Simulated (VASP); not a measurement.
Write the native input for VASP 6.6.1 that does the following.

```
Task                   : single point
Functional             : r2SCAN
Potentials or basis    : VASP PAW PBE potentials, release 64 (Nb_sv)
Cutoff                 : 550 eV
k mesh                 : 7 × 7 × 7
Occupations            : fermi-dirac, width 0.02 eV
Spin                   : no spin polarisation
Dipole correction      : no
Further INCAR settings : ALGO = Normal; EDIFF = 1e-06; NBANDS = 12
```

The system is Nb.

```
Nb
1.0
    -1.65592    1.65592    1.65592
     1.65592   -1.65592    1.65592
     1.65592    1.65592   -1.65592
Nb
1
Direct
  0.00000 0.00000 0.00000
```

One way to write it, as run:

POSCAR

```
Nb
1.0
   -1.6559165522      1.6559165522      1.6559165522
    1.6559165522     -1.6559165522      1.6559165522
    1.6559165522      1.6559165522     -1.6559165522
Nb
1
Direct
    0.0000000000      0.0000000000      0.0000000000
```

INCAR.step1

```
PREC = Accurate
ENCUT = 550
ISMEAR = -1
SIGMA = 0.02
LREAL = F
LASPH = T
NELM = 120
NBANDS = 12
GGA = PE
ALGO = Normal
EDIFF = 1E-5
LWAVE = T
LCHARG = F
GGA_COMPAT = F
```

INCAR.step2

```
PREC = Accurate
ENCUT = 550
EDIFF = 1E-6
ISMEAR = -1
SIGMA = 0.02
LREAL = F
LASPH = T
NELM = 120
ALGO = Normal
ISIF = 2
LWAVE = F
LCHARG = T
METAGGA = R2SCAN
LMIXTAU = T
LELF = T
LVHAR = T
NBANDS = 12
ISTART = 1
GGA_COMPAT = F
```

KPOINTS

```
regular mesh
0
Gamma
  7 7 7
```

Potentials or basis: VASP PAW PBE potentials, release 64 (Nb_sv).

The run is started by

```bash
$ cat potpaw_PBE.64/Nb_sv/POTCAR > POTCAR
$ cp INCAR.step1 INCAR
$ mpirun -np 1 vasp_std > vasp.out
$ cp INCAR.step2 INCAR
$ mpirun -np 1 vasp_std > vasp.out
```

It gave:

| Property | Result |
| --- | --- |
| Pressure | -0.1 GPa |
| Band gap on the k mesh | zero (an odd number of electrons rules out a gap without spin polarisation) |

Caveat: the k points lie up to 0.38 Å⁻¹ apart, too coarse for converged energies and pressures of a metal; the PAW data sets were made with another functional, which shifts forces and pressure a little.

It took 20 s on 1 thread of Intel Xeon 8481C, with other jobs on the host, peak memory 0.14 GiB.
